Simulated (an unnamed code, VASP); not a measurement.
## Two plane-wave programs on Zn3H

```xyz
4
Lattice="0.0000 2.9910 2.9910 2.9910 0.0000 2.9910 2.9910 2.9910 0.0000" Properties=species:S:1:pos:R:3 pbc="T T T"
Zn    2.9910    2.9910    2.9910
Zn    1.4955    1.4955    1.4955
Zn    4.4865    4.4865    4.4865
H     0.0000    0.0000    0.0000
```

Change from the starting cell: species swapped into the AlFe3 type (Fm-3m, No. 225).

Alike in both runs: functional PBE; k mesh 6 × 6 × 6; occupations gaussian, width 0.1 eV; no spin polarisation.

The unnamed code relaxed the structure, and its values are those at the end. VASP's run is a single point on that final structure, the one shown.

|  | VASP | unnamed code |
| --- | --- | --- |
| version | VASP 6.6.1 | unnamed code |
| potentials or method | VASP PAW PBE potentials, release 64 (Zn, H) | scalar-relativistic, plane waves, PAW |
| plane-wave cutoff (eV) | 520 | 420 |
| valence electrons in the cell | 37 | 37 |

|  | VASP | unnamed code | unnamed code less VASP |
| --- | --- | --- | --- |
| gap on the k mesh at the Fermi level (eV) | none | none | - |
| pressure (GPa) | 0.6 | 0.3 | -0.30 |

A gap of «none» marks a metal or a gap that the smearing closes.

Cost of the runs:

|  | unnamed code | VASP |
| --- | --- | --- |
| wall time | 4.4 s | not given |
| run on | 1 thread | 1 core |
| processor | Intel Xeon Platinum 8375C (Ice Lake) | Intel Xeon 8259CL |
| launch command | `dft run input.yaml --threads 1 --pin off --max-ram 2048MiB --backend cpu --events-out ev --progress --plain --runs-dir out` | `mpirun -np 1 vasp_std > vasp.out` |

Each run was timed once on a shared host, so it is rough. The unnamed code's time covers its whole relaxation, of 4 steps. The unnamed code was a development build.
